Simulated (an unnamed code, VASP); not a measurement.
## One calculation of Ta2Ru, two programs

```
Ta Ru
1.0
     7.48328    0.00000    0.00000
    -3.74164    6.48071    0.00000
     0.00000    0.00000    2.77338
Ta Ru
4 2
Direct
  0.64893 0.00000 0.50000
  0.00000 0.64893 0.50000
  0.35107 0.35107 0.50000
  0.00000 0.00000 0.50000
  0.33333 0.66667 0.50000
  0.66667 0.33333 0.50000
```

Alike in both runs: functional PBE; k mesh 6 × 6 × 14; occupations gaussian, width 0.1 eV; no spin polarisation.

The unnamed code relaxed the structure, and its values are those at the end. VASP's run is a single point on that final structure, the one shown.

```csv
,VASP,unnamed code
version,VASP 6.6.1,unnamed code
potentials or method,"VASP PAW PBE potentials, release 64 (Ta_sv_GW, Ru_sv)","scalar-relativistic, plane waves, PAW"
plane-wave cutoff (eV),560,420
valence electrons in the cell,84,84
```

VASP gave:

* gap on the k mesh at the Fermi level (eV): none
* pressure (GPa): -0.3

Q: What did the unnamed code give for the same quantities?

A: gap on the k mesh at the Fermi level (eV): none; pressure (GPa): 0.0.

A gap of «none» marks a metal or a gap that the smearing closes.

Neither program's run includes spin-orbit coupling.

How long it took:

- unnamed code: 6.6 min of wall time on 1 thread of an Intel Xeon at 2.5 GHz (Skylake/Cascade Lake), started by `dft run input.yaml --threads 1 --pin off --max-ram 2560MiB --backend cpu --events-out ev --progress --plain --runs-dir out`.

Each run was timed once on a host shared with other jobs, which can slow it. The unnamed code's time covers its whole relaxation, of 6 steps. The unnamed code was a development build.
